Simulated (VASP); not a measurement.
Input of a VASP 6.6.1 run:

The input INCAR:

```
PREC = Accurate ; ENCUT = 520
EDIFF = 1E-6 ; ISMEAR = 0
SIGMA = 0.1 ; LREAL = F
LASPH = T ; NELM = 150
ALGO = Normal ; ISIF = 2
LWAVE = F ; LCHARG = F
ISPIN = 2 ; MAGMOM = 0 0 1 1 0
LORBIT = 11 ; LMAXMIX = 6
GGA = PE ; NBANDS = 38
```

KPOINTS

```
regular mesh
0
Gamma
  6 6 6
```

The input POSCAR:

```
La2Zr2O
1.0
   -1.9738624732      1.9738624732      8.1570327763
    1.9738624732     -1.9738624732      8.1570327763
    1.9738624732      1.9738624732     -8.1570327763
La Zr O
2 2 1
Direct
    0.2500000000      0.7500000000      0.5000000000
    0.7500000000      0.2500000000      0.5000000000
    0.4267287585      0.4267287585      0.0000000000
    0.5732712415      0.5732712415      0.0000000000
    0.0000000000      0.0000000000      0.0000000000
```

Potentials or basis: VASP PAW PBE potentials, release 64 (La, Zr_sv, O).

Run with:

```bash
$ cat potpaw_PBE.64/La/POTCAR potpaw_PBE.64/Zr_sv/POTCAR potpaw_PBE.64/O/POTCAR > POTCAR
$ mpirun -np 1 vasp_std > vasp.out
```

(1) Estimate the largest force.

(2) Estimate the pressure.

Results:

(1) 0.064 eV/Å.

(2) 0.0 GPa.

Cost: the PBE single point behind this (5 atoms in its input) took 16 min of wall time on one MPI rank of Intel Xeon 6975P-C (Granite Rapids). The host was shared with other jobs, which can slow a run.
